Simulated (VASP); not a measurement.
# CrN (P-6m2) in VASP: a series of runs, part 2 of 3

VASP 6.6.1. Earlier steps stand in the parts before.

**3. Single point, LDA+U, collinear spin**

Input file INCAR:

```
SYSTEM = CrN
PREC = Accurate
ENCUT = 600
EDIFF = 1E-6
ISMEAR = 0
SIGMA = 0.05
LREAL = .FALSE.
LASPH = .TRUE.
NELM = 200
ALGO = Normal
ISIF = 2
LWAVE = .FALSE.
LCHARG = .TRUE.
ISPIN = 2
MAGMOM = 3.09 3.09 -0.09 -0.09
LORBIT = 11
NUPDOWN = 6.6
LMAXMIX = 4
LDAU = .TRUE.
LDAUTYPE = 2
LDAUL = 2 -1
LDAUU = 1 0
LDAUJ = 0 0
LDAUPRINT = 1
GGA = CA
LELF = .TRUE.
LVHAR = .TRUE.
NBANDS = 29
GGA_COMPAT = .FALSE.
```

Input file KPOINTS:

```
regular mesh
0
G
  7 7 7
  0 0 0
```

Input file POSCAR:

```
CrN
1.0
    2.8962474700      0.0000000000      0.0000000000
   -1.4481237300      2.5082238800      2.8265940400
    0.0000000000      0.0000000000      5.6531880800
Cr N
2 2
Direct
    0.0000000000      0.0000000000      0.0000000000
    0.0000000000      0.0000000000      0.5000000000
    0.6666666667      0.3333333333      0.0833333333
    0.6666666667      0.3333333333      0.5833333333
```

Potentials or basis: VASP PAW LDA potentials, release 64 (Cr_pv, N).

Run with:

```bash
> cat potpaw_LDA.64/Cr_pv/POTCAR potpaw_LDA.64/N/POTCAR > POTCAR
> mpirun -np 1 vasp_std > vasp.out
```

Wall time 7 min (1 thread of Oxide Virtual Turin-like, shared host); peak memory 0.23 GiB.

Results (log left out):

```
Free energy                                           : -36.1837 eV
Pressure                                              : -21.2 GPa
Largest force                                         : 0.012 eV/Å
Net moment                                            : 6.60 μB per cell
Site moments                                          : Cr +3.15; N -0.07 μB
Valence electrons inside the program's atomic spheres : Cr 10.66; N 3.56
```

Forces in eV/Å, atoms in the order of the input:
```
Cr   0.000  0.012  0.000
Cr   0.000  0.012  0.000
N    0.000 -0.012  0.000
N    0.000 -0.012  0.000
```

Stress tensor (GPa, compression positive):
```
-15.90   0.00   0.00
  0.00 -15.04   0.00
  0.00   0.00 -32.51
```

Eigenvalues of the final occupation matrices:
| site | spin | trace | eigenvalues |
| --- | --- | --- | --- |
| site 1 d | 1 | 3.62 | 0.54 0.54 0.82 0.82 0.91 |
| site 1 d | 2 | 0.52 | 0.06 0.07 0.07 0.16 0.16 |
| site 2 d | 1 | 3.62 | 0.54 0.54 0.82 0.82 0.91 |
| site 2 d | 2 | 0.52 | 0.06 0.07 0.07 0.16 0.16 |

Caveat: the stress differs along the axes, from -33 to -15 GPa; the total moment is fixed, so each spin has its own Fermi level and the state may be an excited one.

**4. Single point, LDA+U, collinear spin, zero start**

Input file INCAR:

```
PREC = Accurate ; ENCUT = 600
EDIFF = 1E-6 ; ISMEAR = 0
SIGMA = 0.05 ; LREAL = False
LASPH = True ; NELM = 200
ALGO = Normal ; ISIF = 2
LWAVE = False ; LCHARG = True
ISPIN = 2 ; MAGMOM = 0 0 0 0
LORBIT = 11 ; NUPDOWN = 0.0
LMAXMIX = 4 ; LDAU = True
LDAUTYPE = 2 ; LDAUL = 2 -1
LDAUU = 1 0 ; LDAUJ = 0 0
LDAUPRINT = 1 ; GGA = CA
LELF = True ; LVHAR = True
NBANDS = 29 ; GGA_COMPAT = False
```

Input file KPOINTS:

```
Automatic mesh
0
Gamma
  7 7 7
```

POSCAR is that of step 3.

Potentials or basis: VASP PAW LDA potentials, release 64 (Cr_pv, N).

Run with:

```bash
> cat potpaw_LDA.64/Cr_pv/POTCAR potpaw_LDA.64/N/POTCAR > POTCAR
> mpirun -np 1 vasp_std > vasp.out
```

OUTCAR:

```text
PREC = Accurate
   ENCUT = 600
   EDIFF = 1E-6
   ISMEAR = 0
   LREAL = False
   LASPH = True
   NELM = 200
   ISIF = 2
   ISPIN = 2
   LORBIT = 11
   NUPDOWN = 0.0
   GGA = CA

 ion  position               nearest neighbor table
   1  0.000  0.000  0.000-   4 2.19   3 2.19   3 2.19   4 2.19   3 2.19   4 2.19   2 2.83   2 2.83
                             2 2.90   2 2.90   2 2.90   2 2.90
   2  0.000  0.000  0.500-   3 2.19   4 2.19   4 2.19   3 2.19   4 2.19   3 2.19   1 2.83   1 2.83
                             1 2.90   1 2.90   1 2.90   1 2.90
   3  0.667  0.333  0.083-   2 2.19   1 2.19   1 2.19   2 2.19   1 2.19   2 2.19
   4  0.667  0.333  0.583-   1 2.19   2 2.19   2 2.19   1 2.19   2 2.19   1 2.19

  LATTYP: Found a body centered orthorhombic cell.
 ALAT       =     2.8962474700
 B/A-ratio  =     1.7320508043
 C/A-ratio  =     1.9519009127

  Lattice vectors:

 A1 = (   1.4481237400,   2.5082238800,  -2.8265940400)
 A2 = (  -1.4481237400,  -2.5082238800,  -2.8265940400)
 A3 = (  -1.4481237300,   2.5082238800,   2.8265940400)

Analysis of symmetry for initial positions (statically):
=====================================================================
 Subroutine PRICEL returns following result:

  LATTYP: Found a hexagonal cell.
 ALAT       =     2.8962474685
 C/A-ratio  =     0.9759504569
[... 12 lines left out ...]
 Subroutine GETGRP returns: Found  4 space group operations
 (whereof  4 operations were pure point group operations)
 out of a pool of  8 trial point group operations.

The static configuration has the point symmetry C_2v.

Analysis of symmetry for dynamics (positions and initial velocities):
[... 255 lines left out ...]
  o =  0.4517  v =  0.0000  0.0000  0.0000  0.0000  0.0000 -0.0000 -0.0000 -0.0158  0.0000  0.9999      0.0000  0.0000  0.0000  0.0000  0.0000  0.0000  0.0000  0.0000  0.0000  0.0000

 number of electron      34.0000008 magnetization      -0.0000000

 Free energy of the ion-electron system (eV)
  ---------------------------------------------------
  ext. energy  EPLUGINS =         0.00000000
  ---------------------------------------------------
  free energy    TOTEN  =       -37.50025987 eV

  energy without entropy =      -37.49465407  energy(sigma->0) =      -37.49745697

 E-fermi :   8.1952     XC(G=0): -13.0043

 val. band max:        8.1864854164   @ k =   0.0000   0.2857   0.1429
 cond. band min:       8.2000064759   @ k =   0.0000   0.4286   0.1429
 fundamental gap:      0.0135210595
 Fermi energy:         8.1951913601

 spin component 1

 k-point     1 :       0.0000    0.0000    0.0000
  band No.  band energies     occupation
      1     -35.5992      1.00000
      2     -35.4472      1.00000
      3     -35.3273      1.00000
      4     -35.1795      1.00000
      5     -35.1492      1.00000
      6     -35.1456      1.00000
[... 1529 lines left out ...]
     28      16.3545      0.00000
     29      19.7082      0.00000

 [... further k-points ...]

------------------------ aborting loop because EDIFF is reached ----------------------------------------

  FORCE on cell =-STRESS in cart. coord.  units (eV):
  Direction    XX          YY          ZZ          XY          YZ          ZX
  --------------------------------------------------------------------------------------
  -------------------------------------------------------------------------------------
  Total      -14.8412115    -14.7902095    -19.4233616     -0.0000000      0.0000000      0.0000000
  in kB     -579.0079613   -577.0181951   -757.7737868     -0.0000012      0.0000000      0.0000000
  external PRESSURE =    -637.9333144 kB  Pullay stress =       0.0000000 kB

 VOLUME and BASIS-vectors are now :
 -----------------------------------------------------------------------------
  energy-cutoff  :      600.00
  volume of cell :       41.07
      direct lattice vectors                 reciprocal lattice vectors
     2.896247470  0.000000000  0.000000000     0.345274363  0.199344246  0.000000000
    -1.448123730  2.508223880  2.826594040     0.000000000  0.398688493  0.000000000
     0.000000000  0.000000000  5.653188080     0.000000000 -0.199344247  0.176891337

 POSITION                                       TOTAL-FORCE (eV/Angst)
 -----------------------------------------------------------------------------------
      0.00000      0.00000      0.00000        -0.000000     -0.000863      0.000000
      0.00000      0.00000      2.82659        -0.000000     -0.000863      0.000000
      1.44812      0.83607      1.41330         0.000000      0.000863      0.000000
      1.44812      0.83607      4.23989         0.000000      0.000863      0.000000
 -----------------------------------------------------------------------------------
    total drift:                               -0.000002      0.000014     -0.000002

  FREE ENERGIE OF THE ION-ELECTRON SYSTEM (eV)
  ---------------------------------------------------
  free  energy   TOTEN  =       -37.5002598661 eV

  energy  without entropy=      -37.4946540679  energy(sigma->0) =      -37.49745697

 total charge

# of ion       s       p       d       tot
------------------------------------------
    1        0.268   6.279   4.084  10.632
    2        0.268   6.279   4.084  10.632
    3        1.228   2.282   0.000   3.510
    4        1.228   2.282   0.000   3.510
--------------------------------------------------
tot          2.992  17.123   8.168  28.284

 magnetization (x)

# of ion       s       p       d       tot
------------------------------------------
    1        0.000   0.000   0.000   0.000
    2        0.000   0.000   0.000   0.000
    3        0.000  -0.000   0.000  -0.000
    4        0.000  -0.000   0.000  -0.000
--------------------------------------------------
tot          0.000  -0.000   0.000   0.000
```

OSZICAR:

```text
N       E                     dE             d eps       ncg     rms          rms(c)
DAV:   1     0.393141045328E+03    0.39314E+03   -0.19455E+04  7424   0.148E+03
DAV:   2    -0.192733270666E+02   -0.41241E+03   -0.38564E+03  7540   0.431E+02
DAV:   3    -0.473332948660E+02   -0.28060E+02   -0.27118E+02  8490   0.119E+02
DAV:   4    -0.478591774359E+02   -0.52588E+00   -0.52184E+00  8568   0.163E+01
DAV:   5    -0.478686720229E+02   -0.94946E-02   -0.93843E-02  8716   0.222E+00    0.239E+01
DAV:   6    -0.478566572228E+02    0.12015E-01   -0.56264E+01  8817   0.765E+01    0.315E+01
DAV:   7    -0.381884135832E+02    0.96682E+01   -0.41672E+01  8951   0.595E+01    0.728E+00
DAV:   8    -0.377169308479E+02    0.47148E+00   -0.26678E+00  7935   0.104E+01    0.355E+00
DAV:   9    -0.375150147800E+02    0.20192E+00   -0.25571E-01  9048   0.576E+00    0.107E+00
DAV:  10    -0.375025794880E+02    0.12435E-01   -0.37619E-02  9082   0.191E+00    0.514E-01
DAV:  11    -0.375004129174E+02    0.21666E-02   -0.10304E-02  7989   0.100E+00    0.147E-01
DAV:  12    -0.375004541180E+02   -0.41201E-04   -0.11811E-03  8344   0.448E-01    0.149E-01
DAV:  13    -0.375002608294E+02    0.19329E-03   -0.21119E-04  9248   0.202E-01    0.196E-02
DAV:  14    -0.375002604981E+02    0.33137E-06   -0.27421E-05  7909   0.383E-02    0.111E-02
DAV:  15    -0.375002598661E+02    0.63196E-06   -0.33812E-06  8598   0.129E-02
   1 F= -.37500260E+02 E0= -.37497457E+02  d E =-.560580E-02  mag=     0.0000
```

stdout:

```text
POSCAR found type information on POSCAR CrN
 POSCAR found :  2 types and       4 ions
 scaLAPACK will be used
 LDA part: xc-table for (Slater(with rela. corr.)+CA(PZ))
 , standard interpolation
 POSCAR, INCAR and KPOINTS ok, starting setup
 FFT: planning ... GRIDC
 FFT: planning ... GRID_SOFT
 FFT: planning ... GRID
 WAVECAR not read
 entering main loop
```

Run time: 6.4 min. Hardware: 1 thread of Oxide Virtual Turin-like, shared host; peak memory 0.23 GiB.

What came out:

| Property | Result |
| --- | --- |
| Free energy | -37.5003 eV |
| Pressure | -63.8 GPa |
| Net moment | 0.00 μB per cell |
| Valence electrons inside the program's atomic spheres | Cr 10.63; N 3.51 |

Stress tensor (GPa, compression positive):
```
-57.90   0.00   0.00
  0.00 -57.70   0.00
  0.00   0.00 -75.78
```

Eigenvalues of the final occupation matrices:
| site | spin | trace | eigenvalues |
| --- | --- | --- | --- |
| site 1 d | 1 | 2.06 | 0.38 0.39 0.39 0.44 0.45 |
| site 1 d | 2 | 2.06 | 0.38 0.39 0.39 0.44 0.45 |
| site 2 d | 1 | 2.06 | 0.38 0.39 0.39 0.44 0.45 |
| site 2 d | 2 | 2.06 | 0.38 0.39 0.39 0.44 0.45 |

Caveat: the stress differs along the axes, from -76 to -58 GPa; the total moment is fixed, so each spin has its own Fermi level.

(Part 2 of 3 ends here.)
